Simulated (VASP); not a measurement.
**KCl: single point with PBEsol**

KCl:

```
CELL_PARAMETERS angstrom
3.14916 0.00000 0.00000
0.00000 3.14916 0.00000
0.00000 0.00000 3.14916
ATOMIC_POSITIONS crystal
K 0.00000 0.00000 0.00000
Cl 0.50000 0.50000 0.50000
```

```
Program                : VASP 6.6.1
Task                   : single point
Functional             : PBEsol
Potentials or basis    : VASP PAW PBE potentials, release 64 (K_sv, Cl)
Cutoff                 : 500 eV
k mesh                 : 6 × 6 × 6
Occupations            : gaussian, width 0.1 eV
Spin                   : no spin polarisation
Dipole correction      : no
Further INCAR settings : ALGO = Normal; EDIFF = 1e-06; NBANDS = 15
```

The pressure is 40.5 GPa. The band gap on the k mesh is 4.81 eV (least direct gap 4.98 eV).

Levels at points of the mesh, in eV from the valence-band top:
| k point | band 6 | band 7 | band 8 | band 9 | band 10 | band 11 |
| --- | --- | --- | --- | --- | --- | --- |
| (0.00, 0.00, 0.00) | -0.17 | -0.17 | -0.17 | 4.81 | 4.81 | 8.70 |
| (0.50, 0.00, 0.00) | -3.96 | -0.75 | -0.75 | 7.29 | 9.48 | 11.22 |
| (0.50, 0.50, 0.00) | -2.03 | -2.03 | 0.00 | 5.78 | 7.61 | 8.62 |
| (0.50, 0.50, 0.50) | -3.65 | -3.65 | -3.65 | 10.88 | 10.88 | 10.88 |

Wall time 7 s on 1 thread of AMD EPYC 7R13 Processor (Zen 3), with other jobs on the host, peak memory 0.11 GiB.

Caveat: the cell stands under pressure; the PAW data sets were made with another functional, which shifts forces and pressure a little. A k mesh can miss the band edges.
